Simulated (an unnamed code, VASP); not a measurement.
# One calculation of SiO2, two programs

File POSCAR:

```
SiO2
1.0
    5.0177051705      0.0000000000      0.0000000000
   -2.5088525852      4.3454601464      0.0000000000
    0.0000000000      0.0000000000      5.5235869130
Si O
3 6
Direct
    0.0000000000      0.4808081070      0.3333333333
    0.5191918930      0.5191918930      0.0000000000
    0.4808081070      0.0000000000      0.6666666667
    0.1691734149      0.7520081376      0.5313410772
    0.5828347227      0.8308265851      0.8646744105
    0.2479918624      0.4171652773      0.1980077438
    0.4171652773      0.2479918624      0.8019922562
    0.8308265851      0.5828347227      0.1353255895
    0.7520081376      0.1691734149      0.4686589228
```

The input INCAR.step1:

```
  PREC = Accurate
  ENCUT = 660
  ISMEAR = 0
  SIGMA = 0.01
  LREAL = F
  LASPH = T
  NELM = 120
  NBANDS = 34
  GGA = PE
  ALGO = Normal
  EDIFF = 1E-5
  LWAVE = T
  LCHARG = F
  GGA_COMPAT = F
```

INCAR.step2

```
  PREC = Accurate
  ENCUT = 660
  EDIFF = 1E-6
  ISMEAR = 0
  SIGMA = 0.01
  LREAL = F
  LASPH = T
  NELM = 120
  ALGO = Normal
  ISIF = 2
  LWAVE = F
  LCHARG = F
  METAGGA = R2SCAN
  LMIXTAU = T
  NBANDS = 34
  ISTART = 1
  GGA_COMPAT = F
```

KPOINTS

```
Automatic mesh
0
Gamma
  6 6 6
```

Input for the unnamed code:

```yaml
crystal:
  lattice:
    - [5.0177051705, 0.0, 0.0]
    - [-2.5088525852, 4.3454601464, 0.0]
    - [0.0, 0.0, 5.523586913]
  atoms:
    - { symbol: Si, position: [0.0, 0.480808107, 0.3333333333] }
    - { symbol: Si, position: [0.519191893, 0.519191893, 0.0] }
    - { symbol: Si, position: [0.480808107, 0.0, 0.6666666667] }
    - { symbol: O, position: [0.1691734149, 0.7520081376, 0.5313410772] }
    - { symbol: O, position: [0.5828347227, 0.8308265851, 0.8646744105] }
    - { symbol: O, position: [0.2479918624, 0.4171652773, 0.1980077438] }
    - { symbol: O, position: [0.4171652773, 0.2479918624, 0.8019922562] }
    - { symbol: O, position: [0.8308265851, 0.5828347227, 0.1353255895] }
    - { symbol: O, position: [0.7520081376, 0.1691734149, 0.4686589228] }
kpoints:
  mp_grid: { grid: [6, 6, 6] }
  band_path:
    path:
      - [0.0, 0.0, 0.0]
      - [0.5, 0.0, 0.0]
      - [0.3333333333, 0.3333333333, 0.0]
      - [0.0, 0.0, 0.5]
      - [0.5, 0.0, 0.5]
      - [0.3333333333, 0.3333333333, 0.5]
      - [0.0, 0.0, 0.05]
      - [0.0, 0.5, 0.0]
    npoints: 1
hamiltonian:
  xc: r2scan
scf:
  occupations: { method: fixed }
  n_extra_bands: 6
output:
  forces: true
  stress: true
  eigenvalues: true
```

Change from the starting cell: hydrostatic strain +2.0%.

Alike in both runs: task single point; functional r2SCAN; k mesh 6 × 6 × 6; no spin polarisation.

```csv
,VASP,unnamed code
version,VASP 6.6.1,unnamed code
potentials or method,"VASP PAW PBE potentials, release 64 (Si, O)","plane waves, PAW"
plane-wave cutoff (eV),660,500
occupations,"gaussian, width 0.01 eV",fixed
valence electrons in the cell,48,48
```

The unnamed code gave:

```
gap on the k mesh at the Fermi level (eV)                     : 6.39
pressure (GPa)                                                : -1.9
traceless stress, the component that is largest in VASP (GPa) : -0.25
rms of the force components (eV/Å)                            : 0.002
```

Q: Which values does VASP return?

A: gap on the k mesh at the Fermi level (eV): 6.39; pressure (GPa): -2.0; traceless stress, the component that is largest in VASP (GPa): -0.22; rms of the force components (eV/Å): 0.009.

VASP's potentials were made for PBE, not for r2SCAN. Atom by atom the forces differ by 0.008 eV/Å (rms over components).

How long it took:

- unnamed code: 11 s of wall time on 2 threads of an AMD EPYC 7R13 (Zen 3), started by `dft run input.yaml --threads 2 --pin off --max-ram 29491MiB --backend cpu --events-out ev --progress --plain --runs-dir out`.

Each run was timed once on a host shared with other jobs, which can slow it. A run may also have computed things that aren't shown. The unnamed code was a development build. These times show the scale of the cost.
